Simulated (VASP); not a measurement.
ZrB, 2 atoms in the cell. It takes space group Fm-3m (No. 225, cubic). The conventional cell has a = 4.905 Å, b = 4.905 Å, c = 4.905 Å, α = 90.00°, β = 90.00°, γ = 90.00°. Within 3.2 Å of Zr (site symmetry m-3m) lie 6 B at 2.45 Å. B (site symmetry m-3m) has 6 Zr at 2.45 Å within 3.2 Å. 

```yaml
Program: VASP 6.6.1
Task: single point
Functional: PBE
Potentials_or_basis: VASP PAW PBE potentials, release 64 (Zr_sv, B)
Cutoff: 500 eV
k_mesh: 9 × 9 × 9
Occupations: fermi-dirac, width 0.1 eV
Spin: no spin polarisation
Dipole_correction: no
Further_INCAR_settings: ALGO = Normal; EDIFF = 1e-06; NBANDS = 14
```

Potentials or basis: VASP PAW PBE potentials, release 64 (Zr_sv, B).

The run is started by

```console
$ cat potpaw_PBE.64/Zr_sv/POTCAR potpaw_PBE.64/B/POTCAR > POTCAR
$ mpirun -np 1 vasp_std > vasp.out
```

Hardware: 1 thread of Intel(R) Xeon(R) Platinum 8488C (Sapphire Rapids), on a shared host.

Problem. How long does it take, and how much memory?

Solution. Run time: 14 s on 1 thread of Intel(R) Xeon(R) Platinum 8488C (Sapphire Rapids), on a shared host, peak memory 0.16 GiB. Counts: scf iterations 13, k points 35.
